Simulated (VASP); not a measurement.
**Se: single point with PBEsol**

Se:

```xyz
6
Lattice="5.6247 3.2475 1.4885 -5.6247 3.2475 1.4885 0.0000 -6.4949 1.4885" Properties=species:S:1:pos:R:3 pbc="T T T"
Se    0.6989    4.5012    2.4389
Se    3.5486   -2.8559    2.4389
Se   -4.2476   -1.6453    2.4389
Se   -0.6989   -4.5012    2.0267
Se   -3.5486    2.8559    2.0267
Se    4.2476    1.6453    2.0267
```

* Program: VASP 6.6.1
* Task: single point
* Functional: PBEsol
* Potentials or basis: VASP PAW PBE potentials, release 64 (Se)
* Cutoff: 500 eV
* k mesh: 4 × 4 × 4
* Occupations: methfessel-paxton, width 0.5 eV
* Spin: no spin polarisation

The pressure is -0.2 GPa. The largest force is 0.256 eV/Å. The band gap on the k mesh is 1.23 eV (least direct gap 1.49 eV).

Forces on the atoms (eV/Å):
```
Se   0.103 -0.214 -0.095
Se  -0.237  0.018 -0.095
Se   0.134  0.196 -0.095
Se  -0.103  0.214  0.095
Se   0.237 -0.018  0.095
Se  -0.134 -0.196  0.095
```

Stress tensor (GPa, compression positive):
```
-0.24  0.00  0.00
 0.00 -0.24  0.00
 0.00  0.00 -0.13
```

Levels at points of the mesh, in eV from the valence-band top:
```
           k point  band 16  band 17  band 18  band 19  band 20  band 21
(0.00, 0.00, 0.00)    -0.74    -0.59    -0.59     1.80     1.80     2.52
(0.50, 0.00, 0.00)    -0.83    -0.28    -0.22     1.69     1.85     2.62
(0.50, 0.50, 0.00)    -1.17    -0.85    -0.26     1.44     1.68     2.25
(0.50, 0.50, 0.50)    -1.35    -1.35     0.00     1.49     1.49     1.80
```

Run time: 72 s on 1 thread of Intel Xeon 8481C, on a shared host, peak memory 0.33 GiB.

Caveat: this functional lacks dispersion, which holds the molecules together, so the pressure and a relaxed volume are unreliable; the PAW data sets were made with another functional, which shifts forces and pressure a little. A k mesh can miss the band edges.
